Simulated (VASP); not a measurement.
Write the native input for VASP 6.6.1 that does the following.

| Property | Result |
| --- | --- |
| Task | single point |
| Functional | PBEsol |
| Potentials or basis | VASP PAW PBE potentials, release 64 (Hf_pv, H) |
| Cutoff | 520 eV |
| k mesh | 1 × 1 × 1 |
| Occupations | gaussian, width 0.1 eV |
| Spin | no spin polarisation |
| Dipole correction | no |
| Further INCAR settings | ALGO = Normal; EDIFF = 1e-06; NBANDS = 14 |

The structure of HfH3 lies in POSCAR:

```
HfH3
1.0
   -1.5173718024      1.5127131873      3.0645248884
    1.5000962181     -1.5230054969      3.0610113946
    1.5468286046      1.5524622992     -3.0697032564
Hf H
1 3
Direct
   -0.0024305493     -0.0042840789     -0.0091115044
    0.7327366297      0.2575173375      0.4856980368
    0.2215217176      0.7214417898      0.4819484928
    0.5036319239      0.5125146431     -0.0209624567
```

One way to write it, as run:

INCAR

```
ALGO     = Normal         # electronic algorithm
EDIFF    = 1E-6           # SCF threshold, eV
ENCUT    = 520            # plane-wave cutoff, eV
GGA      = PS             # functional
ISIF     = 2              # what is computed and relaxed
ISMEAR   = 0              # smearing method
LASPH    = T              # aspherical terms in the spheres
LCHARG   = F              # write CHGCAR
LREAL    = F              # projectors in reciprocal space
LWAVE    = F              # write WAVECAR
NBANDS   = 14             # bands
NELM     = 100            # most SCF steps
PREC     = Accurate       # precision mode
SIGMA    = 0.1            # smearing width, eV
```

KPOINTS

```
k-points
0
Gamma
  1 1 1
```

Potentials or basis: VASP PAW PBE potentials, release 64 (Hf_pv, H).

Run with:

```console
$ cat potpaw_PBE.64/Hf_pv/POTCAR potpaw_PBE.64/H/POTCAR > POTCAR
$ mpirun -np 1 vasp_gam > vasp.out
```

It gave:

The pressure is 15.2 GPa and the largest force is 5.882 eV/Å.

Caveat: the k points lie up to 2.88 Å⁻¹ apart; the PAW data sets were made with another functional, which shifts forces and pressure a little.

It took 4.2 s on 1 thread of Intel(R) Xeon(R) 6975P-C (Granite Rapids) (shared host), peak memory 0.16 GiB.
